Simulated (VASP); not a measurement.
Set up this calculation in VASP 6.6.1, as the native input.

```yaml
Task: relaxation of cell and atoms
Functional: PBEsol
Potentials_or_basis: VASP PAW PBE potentials, release 64 (Cr_pv)
Cutoff: 600 eV
k_mesh: 20 × 20 × 20
Occupations: gaussian, width 0.1 eV
Spin: no spin polarisation
Target_pressure: 1 GPa
Dipole_correction: no
Further_INCAR_settings: ALGO = Fast; EDIFF = 1e-06; IBRION = 2; EDIFFG = -0.008; NSW = 70; ISIF = 3
```

The structure of Cr lies in POSCAR:

```
Cr
1.0
   -1.4024759497      1.4024759497      1.4024759497
    1.4024759497     -1.4024759497      1.4024759497
    1.4024759497      1.4024759497     -1.4024759497
Cr
1
Direct
    0.0000000000      0.0000000000      0.0000000000
```

These files were run (other wordings do the same):

INCAR

```
PREC     = Accurate       # precision mode
ENCUT    = 600            # plane-wave cutoff, eV
EDIFF    = 1E-6           # SCF threshold, eV
ISMEAR   = 0              # smearing method
SIGMA    = 0.1            # smearing width, eV
LREAL    = F              # projectors in reciprocal space
LASPH    = T              # aspherical terms in the spheres
NELM     = 60             # most SCF steps
ALGO     = Fast           # electronic algorithm
ISIF     = 3              # what is computed and relaxed
LWAVE    = F              # write WAVECAR
LCHARG   = F              # write CHGCAR
GGA      = PS             # functional
IBRION   = 2              # ionic algorithm
NSW      = 70             # ionic steps
EDIFFG   = -0.008         # ionic threshold
PSTRESS  = 10.0
```

KPOINTS

```
regular mesh
0
Gamma
  20 20 20
```

Potentials or basis: VASP PAW PBE potentials, release 64 (Cr_pv).

The run is started by

```console
$ cat potpaw_PBE.64/Cr_pv/POTCAR > POTCAR
$ mpirun -np 1 vasp_std > vasp.out
```

It gave:

The relaxed volume is 11.08 Å³/atom. The relaxed cell is a = 2.433 Å, b = 2.433 Å, c = 2.433 Å, α = 109.47°, β = 109.47°, γ = 109.47°. The space group after relaxing (to 0.1 Å) is Im-3m (No. 229). The energy change on relaxing (the run minimises the enthalpy) is -0.5 meV/atom, the ionic steps are 3 and the pressure after relaxing is 1.1 GPa. The band gap on the k mesh is zero (bands 6 and 7 overlap by 3.58 eV).

Caveat: the cell is relaxed towards a set pressure, so the run minimises the enthalpy, not the energy; the PAW data sets were made with another functional, which shifts forces and pressure a little; the run has no spin polarisation.

Wall time 100 s on 1 thread of Intel Xeon 8259CL (shared host), peak memory 0.16 GiB.
